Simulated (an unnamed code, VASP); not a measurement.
## HfSnSe4 in VASP and in the unnamed code

```
CELL_PARAMETERS angstrom
4.89079 0.00000 0.00000
-2.44539 4.23554 0.00000
0.00000 0.00000 10.42134
ATOMIC_POSITIONS crystal
Hf 0.00000 0.00000 0.00000
Sn 0.00000 0.00000 0.50000
Se 0.00000 0.00000 0.74735
Se 0.00000 0.00000 0.25265
Se 0.33333 0.66667 0.00000
Se 0.66667 0.33333 0.00000
```

Alike in both runs: functional PBE; k mesh 12 × 12 × 4; occupations gaussian, width 0.1 eV; no spin polarisation.

The unnamed code relaxed the structure, and its values are those at the end. VASP's run is a single point on that final structure, the one shown.

|  | VASP | unnamed code |
| --- | --- | --- |
| version | VASP 6.6.1 | unnamed code |
| potentials or method | VASP PAW PBE potentials, release 64 (Hf_pv, Sn_d, Se) | scalar-relativistic, plane waves, PAW |
| plane-wave cutoff (eV) | 520 | 420 |
| valence electrons in the cell | 48 | 104 |

VASP gave:

```
gap on the k mesh at the Fermi level (eV) : none
pressure (GPa)                            : -0.1
rms of the force components (eV/Å)        : 0.010
```

Task: Estimate the unnamed code's values.

Result: gap on the k mesh at the Fermi level (eV): none; pressure (GPa): 0.0; rms of the force components (eV/Å): 0.001.

A gap of «none» marks a metal or a gap that the smearing closes. The functional is the same, so the differences come from potentials, cutoffs and numerics. VASP's potentials hold 48 valence electrons a cell and the unnamed code's 104, so a difference there can come from the potentials and not from the codes.

Spin-orbit coupling is off throughout.

How long it took:

- unnamed code: 198 s of wall time on 1 thread of an Intel Xeon at 2.7 GHz, started by `dft run input.yaml --threads 1 --pin off --max-ram 2560MiB --backend cpu --events-out ev --progress --plain --runs-dir out`.

Each run was timed once on a host shared with other jobs, which can slow it. The unnamed code's time covers its whole relaxation, of 5 steps. The unnamed code was a development build.
